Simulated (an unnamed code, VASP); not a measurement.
# Two plane-wave programs on Cu

INCAR

```
  ALGO = Normal
  EDIFF = 1E-7
  ENCUT = 520
  ISIF = 2
  ISMEAR = 0
  LASPH = True
  LCHARG = False
  LREAL = False
  LWAVE = False
  NBANDS = 12
  NELM = 60
  PREC = Accurate
  SIGMA = 1.0
```

Contents of KPOINTS:

```
k-points
0
Gamma
  15 15 15
```

POSCAR

```
Cu
1.0
    0.0000000000      1.7588202533      1.7588202533
    1.7588202533      0.0000000000      1.7588202533
    1.7588202533      1.7588202533      0.0000000000
Cu
1
Direct
    0.0000000000      0.0000000000      0.0000000000
```

Input for the unnamed code:

```yaml
crystal:
  lattice:
    - [0.0, 1.7588202533, 1.7588202533]
    - [1.7588202533, 0.0, 1.7588202533]
    - [1.7588202533, 1.7588202533, 0.0]
  atoms:
    - { symbol: Cu, position: [0.0, 0.0, 0.0] }
hamiltonian:
  xc: lda
  pseudopotentials:
    kind: paw
    paw:
      Cu: "pseudopotentials/Cu.paw"
basis:
  ecutwfc: 420
  fft_grid_basis: typed
kpoints:
  mp_grid: { grid: [15, 15, 15], shift: [0, 0, 0] }
magnetization:
  spin_polarized: false
scf:
  occupations: { method: gaussian, width: 1.0 }
  lower_state_search: "off"
output:
  stress: true
```

Alike in both runs: task single point; functional LDA; k mesh 15 × 15 × 15; occupations gaussian, width 1 eV; no spin polarisation.

```csv
,VASP,unnamed code
version,VASP 6.6.1,unnamed code
potentials or method,"VASP PAW LDA potentials, release 64 (Cu), cutoff 520 eV","plane waves (420 eV) with PAW, scalar-relativistic"
valence electrons in the cell,11,19
```

VASP gave:

- pressure (GPa): 1.7

Problem. Estimate the unnamed code's values.

Solution. Pressure (GPa): 0.9.

LDA's correlation is that of Perdew and Zunger in VASP and of Perdew and Wang (1992) in the unnamed code. VASP's potentials hold 11 valence electrons a cell and the unnamed code's 19, so a difference there can come from the potentials and not from the codes.

Time and hardware:

- unnamed code: 1.2 s of wall time on 2 threads of an Arm Neoverse N1, started by `dft run input.yaml --threads 2 --pin off --max-ram 5120MiB --backend cpu --events-out ev --progress --plain --runs-dir out`.

Each time is that of a single run on a shared host, so it is rough. A run may also have computed things that aren't shown. The unnamed code was a development build.
